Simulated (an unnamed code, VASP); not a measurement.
# HfH4: VASP beside the unnamed code

```
Hf H
1.0
     5.78004    0.00000    0.00000
     0.00000    5.78004    0.00000
     0.00000    0.00000   26.20917
Hf H
1 4
Cartesian
  2.8900 2.8900 8.0000
  1.3979 2.8900 9.0648
  4.3821 2.8900 9.0648
  2.8900 4.3821 6.9352
  2.8900 1.3979 6.9352
```

Alike in both runs: functional PBE; k mesh 4 × 4 × 1; occupations gaussian, width 0.1 eV; no spin polarisation.

The unnamed code relaxed the structure, and its values are those at the end. VASP's run is a single point on that final structure, the one shown.

```csv
,VASP,unnamed code
version,VASP 6.6.1,unnamed code
potentials or method,"VASP PAW PBE potentials, release 64 (Hf_pv, H)","scalar-relativistic, plane waves, PAW"
plane-wave cutoff (eV),520,420
valence electrons in the cell,14,30
```

The unnamed code gave:

```
gap on the k mesh at the Fermi level (eV) : 3.58
least direct gap on the mesh (eV)         : 3.58
rms of the force components (eV/Å)        : 0.010
```

Problem. Which values does VASP return?

Solution. gap on the k mesh at the Fermi level (eV): 3.58; least direct gap on the mesh (eV): 3.58; rms of the force components (eV/Å): 0.006.

VASP's potentials hold 14 valence electrons a cell and the unnamed code's 30, so a difference there can come from the potentials and not from the codes. The unnamed code's warnings: slab cell height set.

Neither program's run includes spin-orbit coupling.

Run times:

|  | VASP | unnamed code |
| --- | --- | --- |
| wall time | not given | 38 s |
| run on | 1 core | 1 thread |
| processor | Intel Xeon Platinum 8275CL (Skylake/Cascade Lake) | AMD EPYC 9R45 (Zen 5) |
| launch command | `mpirun -np 1 vasp_std > vasp.out` | `dft run input.yaml --threads 1 --pin off --max-ram 2048MiB --backend cpu --events-out ev --progress --plain --runs-dir out` |

Each time is that of a single run on a host shared with other jobs, which can slow it. The unnamed code's time covers its whole relaxation, of 14 steps. The unnamed code was a development build.
